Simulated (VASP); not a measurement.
# Na4IN (R-3m) in VASP: single point with PBE

Aim: the single point of Na4IN with PBE.

Program: VASP 6.6.1. These are calculated values, not measurements. Logs are shortened: lines on timing, memory, paths and dates and some standing lists are left out, and cuts for length are marked.

## 1. The cell of the first run

Symmetry: R-3m, No. 166, trigonal system. The conventional cell has a = 4.550 Å, b = 4.550 Å, c = 25.194 Å, α = 90.00°, β = 90.00°, γ = 120.00°. Within 3.1 Å of Na (site symmetry 3m) lie 1 N at 2.33 Å. Within 3.5 Å of Na (site symmetry 3m) lie 3 N at 2.65 Å and 6 Na at 2.71 to 3.30 Å. Within 4.2 Å of I (site symmetry -3m) lie 8 Na at 3.23 to 3.86 Å. Within 3.1 Å of N (site symmetry -3m) lie 8 Na at 2.33 to 2.65 Å.

The cell was built from a structure type or drawn by symmetry, and may not be a known phase.

## 2. Single point, PBE

INCAR reads:

```
  PREC = Accurate
  ENCUT = 600
  EDIFF = 1E-6
  ISMEAR = 0
  SIGMA = 0.15
  LREAL = False
  LASPH = True
  NELM = 120
  ALGO = Normal
  ISIF = 2
  LWAVE = False
  LCHARG = False
  GGA = PE
  NBANDS = 29
  GGA_COMPAT = False
```

KPOINTS reads:

```
regular mesh
0
Gamma
  3 3 3
```

POSCAR reads:

```
Na4IN
1.0
    2.2748874161      1.3134068621      8.3980524015
   -2.2748874161      1.3134068621      8.3980524015
    0.0000000000     -2.6268137242      8.3980524015
Na I N
4 1 1
Direct
    0.5923737465      0.5923737465      0.5923737465
    0.1532660416      0.1532660416      0.1532660416
    0.8467339584      0.8467339584      0.8467339584
    0.4076262535      0.4076262535      0.4076262535
    0.0000000000      0.0000000000      0.0000000000
    0.5000000000      0.5000000000      0.5000000000
```

Potentials or basis: VASP PAW PBE potentials, release 64 (Na_pv, I, N).

Launch:

```console
$ cat potpaw_PBE.64/Na_pv/POTCAR potpaw_PBE.64/I/POTCAR potpaw_PBE.64/N/POTCAR > POTCAR
$ mpirun -np 1 vasp_std > vasp.out
```

OUTCAR:

```text
PREC = Accurate
   ENCUT = 600
   EDIFF = 1E-6
   ISMEAR = 0
   LREAL = False
   LASPH = True
   NELM = 120
   ISIF = 2
   GGA = PE

 ion  position               nearest neighbor table
   1  0.592  0.592  0.592-
   2  0.153  0.153  0.153-   3 2.71   3 2.71   3 2.71
   3  0.847  0.847  0.847-   2 2.71   2 2.71   2 2.71
   4  0.408  0.408  0.408-
   5  0.000  0.000  0.000-
   6  0.500  0.500  0.500-

  LATTYP: Found a trigonal (rhomboedric) cell.
 ALAT       =     8.7992860210
 COS(alpha) =     0.8663235379

  Lattice vectors:

 A1 = (   2.2748874161,   1.3134068621,   8.3980524015)
 A2 = (  -2.2748874161,   1.3134068621,   8.3980524015)
 A3 = (   0.0000000000,  -2.6268137242,   8.3980524015)

Analysis of symmetry for initial positions (statically):
=====================================================================
 Subroutine PRICEL returns:
 Original cell was already a primitive cell.

 Routine SETGRP: Setting up the symmetry group for a
 trigonal (rhombohedral) supercell.

 Subroutine GETGRP returns: Found 12 space group operations
 (whereof 12 operations were pure point group operations)
 out of a pool of 12 trial point group operations.

The static configuration has the point symmetry D_3d.

Analysis of symmetry for dynamics (positions and initial velocities):
=====================================================================
 Subroutine PRICEL returns:
 Original cell was already a primitive cell.

 Routine SETGRP: Setting up the symmetry group for a
 trigonal (rhombohedral) supercell.

 Subroutine GETGRP returns: Found 12 space group operations
 (whereof 12 operations were pure point group operations)
 out of a pool of 12 trial point group operations.

The dynamic configuration has the point symmetry D_3d.

 Subroutine INISYM returns: Found 12 space group operations
 (whereof 12 operations are pure point group operations),
 and found     1 'primitive' translations

----------------------------------------------------------------------------------------

                                     Primitive cell

  volume of cell :     150.5529

  direct lattice vectors                    reciprocal lattice vectors
     2.274887416  1.313406862  8.398052401     0.219791097  0.126896449  0.039691742
    -2.274887416  1.313406862  8.398052401    -0.219791097  0.126896449  0.039691742
     0.000000000 -2.626813724  8.398052401     0.000000000 -0.253792898  0.039691742

  length of vectors
     8.799286021  8.799286021  8.799286021     0.256877927  0.256877927  0.256877927

  position of ions in fractional coordinates (direct lattice)
     0.592373747  0.592373747  0.592373747
     0.153266042  0.153266042  0.153266042
     0.846733958  0.846733958  0.846733958
     0.407626253  0.407626253  0.407626253
     0.000000000  0.000000000  0.000000000
     0.500000000  0.500000000  0.500000000

  ion indices of the primitive-cell ions
   primitive index   ion index
                 1           1
                 2           2
                 3           3
                 4           4
                 5           5
                 6           6

----------------------------------------------------------------------------------------

 KPOINTS: regular mesh

Automatic generation of k-mesh.
 Grid dimensions read from file:
 generate k-points for:    3    3    3

 Generating k-lattice:

  Cartesian coordinates                     Fractional coordinates (reciprocal lattice)
     0.073263699  0.042298816  0.013230581     0.333333333  0.000000000  0.000000000
    -0.073263699  0.042298816  0.013230581     0.000000000  0.333333333  0.000000000
     0.000000000 -0.084597633  0.013230581     0.000000000  0.000000000  0.333333333

  Length of vectors
     0.085625976  0.085625976  0.085625976

  Shift w.r.t. Gamma in fractional coordinates (k-lattice)
     0.000000000  0.000000000  0.000000000

 Subroutine IBZKPT returns following result:
 ===========================================

 Found      6 irreducible k-points:

 Following reciprocal coordinates:
            Coordinates               Weight
  0.000000  0.000000  0.000000      1.000000
  0.333333 -0.000000  0.000000      6.000000
  0.333333  0.333333  0.000000      6.000000
 -0.333333  0.333333  0.000000      6.000000
  0.333333  0.333333  0.333333      2.000000
 -0.333333  0.333333  0.333333      6.000000
   k-points           NKPTS =      6   k-points in BZ     NKDIM =      6   number of bands    NBANDS=     29
   number of dos      NEDOS =    301   number of ions     NIONS =      6
   total plane-waves  NPLWV = 343000
   dimension x,y,z NGX =    70 NGY =   70 NGZ =   70
   dimension x,y,z NGXF=   140 NGYF=  140 NGZF=  140
   ions per type =               4   1   1
   NGX,Y,Z   is equivalent  to a cutoff of  13.23, 13.23, 13.23 a.u.
   NGXF,Y,Z  is equivalent  to a cutoff of  26.45, 26.45, 26.45 a.u.
 SYSTEM =  unknown system
   PREC   = accura    normal or accurate (medium, high low for compatibility)
   ISTART =      0    job   : 0-new  1-cont  2-samecut
   ICHARG =      2    charge: 1-file 2-atom 10-const
   ISPIN  =      1    spin polarized calculation?
   LNONCOLLINEAR =      F non collinear calculations
   LSORBIT =      F    spin-orbit coupling
   LASPH  =      T    aspherical Exc in radial PAW
   ENCUT  =  600.0 eV  44.10 Ry    6.64 a.u.  17.57 17.57 17.57*2*pi/ulx,y,z
   NELM   =    120;   NELMIN=  2; NELMDL= -5     # of ELM steps
   EDIFF  = 0.1E-05   stopping-criterion for ELM
   LREAL  =      F    real-space projection
   EDIFFG = 0.1E-04   stopping-criterion for IOM
   NSW    =      0    number of steps for IOM
   IBRION =     -1    ionic relax: 0-MD 1-quasi-New 2-CG
   NFREE  =      0    steps in history (QN), initial steepest desc. (CG)
   ISIF   =      2    stress and relaxation
   ISYM   =      2    0-nonsym 1-usesym 2-fastsym
   POTIM  = 0.5000    time-step for ionic-motion
   TEBEG  =    0.0;   TEEND  =   0.0 temperature during run
   PSTRESS=    0.0 pullay stress
   NELECT =      40.0000    total number of electrons
   NUPDOWN=      -1.0000    fix difference up-down
   EMIN   =  10.00;   EMAX   =-10.00  energy-range for DOS
   EFERMI =   0.00;   METHOD = LEGACY
   ISMEAR =     0;   SIGMA  =   0.15  broadening in eV -4-tet -1-fermi 0-gaus
   EFERMI_NEDOS =   21; number of points for ismear=-14 and -15
   IALGO  =     38    algorithm
   IMIX   =      4    mixing-type and parameters
     AMIX     =   0.40;   BMIX     =  1.00
     AMIX_MAG =   1.60;   BMIX_MAG =  1.00
  volume/ion in A,a.u.               =      25.09       169.33
  Fermi-wavevector in a.u.,A,eV,Ry     =   1.052443  1.988828 15.070300  1.107636
  Thomas-Fermi vector in A             =   2.187526
   LORBIT       =      0    0 simple, 1 ext, 2 COOP (PROOUT), +10 PAW based schemes
   GGA     = PE    functional components
   LHFCALC =     F    Hartree Fock is set to
   AEXX    =    0.0000 exact exchange contribution
   IVDW    =     0    specifies the selected vdW correction
   LEPSILON=     F    determine dielectric tensor
   LRPA    =     F    only Hartree local field effects (RPA)
 non-spin polarized calculation
 Gauss-broadening in eV      SIGMA  =   0.15
  energy-cutoff  :      600.00
  volume of cell :      150.55
 maximum number of plane-waves:      5047
 NGX is ok and might be reduce to    70
   NGX = 35   NGY = 35   NGZ = 35

 number of electron      40.0000000 magnetization

 Free energy of the ion-electron system (eV)
  ---------------------------------------------------
  ext. energy  EPLUGINS =         0.00000000
  ---------------------------------------------------
  free energy    TOTEN  =       -16.59569159 eV

  energy without entropy =      -16.58134534  energy(sigma->0) =      -16.58851846

 E-fermi :   2.0772     XC(G=0):  -7.6890

 val. band max:        1.9596303341   @ k =   0.0000   0.0000   0.0000
 cond. band min:       2.6877733033   @ k =   0.3333   0.3333   0.3333
 fundamental gap:      0.7281429692
 Fermi energy:         2.0771686025

 k-point     1 :       0.0000    0.0000    0.0000
  band No.  band energies     occupation
      1     -22.1145      2.00000
      2     -22.1145      2.00000
      3     -22.1144      2.00000
      4     -22.1144      2.00000
      5     -21.9968      2.00000
      6     -21.9915      2.00000
[... 21 lines left out ...]
     28       8.1422      0.00000
     29       9.7030      0.00000

 k-point     2 :       0.3333   -0.0000    0.0000
  band No.  band energies     occupation
      1     -22.1183      2.00000
      2     -22.1177      2.00000
      3     -22.1155      2.00000
      4     -22.1153      2.00000
      5     -21.9971      2.00000
      6     -21.9908      2.00000
[... 21 lines left out ...]
     28       8.6949      0.00000
     29       8.7360      0.00000

 k-point     3 :       0.3333    0.3333    0.0000
  band No.  band energies     occupation
      1     -22.1187      2.00000
      2     -22.1174      2.00000
      3     -22.1161      2.00000
      4     -22.1147      2.00000
      5     -21.9963      2.00000
      6     -21.9916      2.00000
[... 21 lines left out ...]
     28       8.3118      0.00000
     29       8.9103      0.00000

 k-point     4 :      -0.3333    0.3333    0.0000
  band No.  band energies     occupation
      1     -22.1190      2.00000
      2     -22.1175      2.00000
      3     -22.1173      2.00000
      4     -22.1173      2.00000
      5     -21.9982      2.00000
      6     -21.9906      2.00000
[... 21 lines left out ...]
     28       7.9734      0.00000
     29       8.9084      0.00000

 k-point     5 :       0.3333    0.3333    0.3333
  band No.  band energies     occupation
      1     -22.1146      2.00000
      2     -22.1146      2.00000
      3     -22.1142      2.00000
      4     -22.1142      2.00000
      5     -21.9956      2.00000
      6     -21.9927      2.00000
[... 21 lines left out ...]
     28       8.3745      0.00000
     29       9.2181      0.00000

 k-point     6 :      -0.3333    0.3333    0.3333
  band No.  band energies     occupation
      1     -22.1185      2.00000
      2     -22.1176      2.00000
      3     -22.1160      2.00000
      4     -22.1148      2.00000
      5     -21.9956      2.00000
      6     -21.9923      2.00000
[... 21 lines left out ...]
     28       8.8857      0.00000
     29       8.9004      0.00000

------------------------ aborting loop because EDIFF is reached ----------------------------------------

  FORCE on cell =-STRESS in cart. coord.  units (eV):
  Direction    XX          YY          ZZ          XY          YZ          ZX
  --------------------------------------------------------------------------------------
  -------------------------------------------------------------------------------------
  Total       -0.0232504     -0.0232504      0.2195146      0.0000000      0.0000000      0.0000000
  in kB       -0.2474296     -0.2474296      2.3360654      0.0000000      0.0000000      0.0000000
  external PRESSURE =       0.6137354 kB  Pullay stress =       0.0000000 kB

 VOLUME and BASIS-vectors are now :
 -----------------------------------------------------------------------------
  energy-cutoff  :      600.00
  volume of cell :      150.55
      direct lattice vectors                 reciprocal lattice vectors
     2.274887416  1.313406862  8.398052401     0.219791097  0.126896449  0.039691742
    -2.274887416  1.313406862  8.398052401    -0.219791097  0.126896449  0.039691742
     0.000000000 -2.626813724  8.398052401     0.000000000 -0.253792898  0.039691742

 POSITION                                       TOTAL-FORCE (eV/Angst)
 -----------------------------------------------------------------------------------
      0.00000      0.00000     14.92436         0.000000     -0.000000      0.022973
      0.00000      0.00000      3.86141         0.000000      0.000000      0.002215
      0.00000      0.00000     21.33275         0.000000     -0.000000     -0.002215
      0.00000      0.00000     10.26980         0.000000     -0.000000     -0.022973
      0.00000      0.00000      0.00000         0.000000     -0.000000      0.000000
      0.00000      0.00000     12.59708        -0.000000     -0.000000     -0.000000
 -----------------------------------------------------------------------------------
    total drift:                               -0.000000      0.000000     -0.000000

  FREE ENERGIE OF THE ION-ELECTRON SYSTEM (eV)
  ---------------------------------------------------
  free  energy   TOTEN  =       -16.5956915857 eV

  energy  without entropy=      -16.5813453400  energy(sigma->0) =      -16.58851846
```

Wall time 79 s (1 thread of Intel Xeon 6975P-C (Granite Rapids), shared host); peak memory 0.65 GiB.

Results:

* Free energy: -16.5957 eV
* Pressure: 0.1 GPa
* Largest force: 0.023 eV/Å
* Band gap on the k mesh: zero (filled and empty bands touch)

Forces in eV/Å, atoms in the order of the input:
```
Na   0.000  0.000  0.023
Na   0.000  0.000  0.002
Na   0.000  0.000 -0.002
Na   0.000  0.000 -0.023
I    0.000  0.000  0.000
N    0.000  0.000  0.000
```

Stress tensor (GPa, compression positive):
```
-0.02  0.00  0.00
 0.00 -0.02  0.00
 0.00  0.00  0.23
```

Caveat: the k points lie up to 0.54 Å⁻¹ apart; spin-orbit coupling is left out, which moves the levels of the heavy elements.
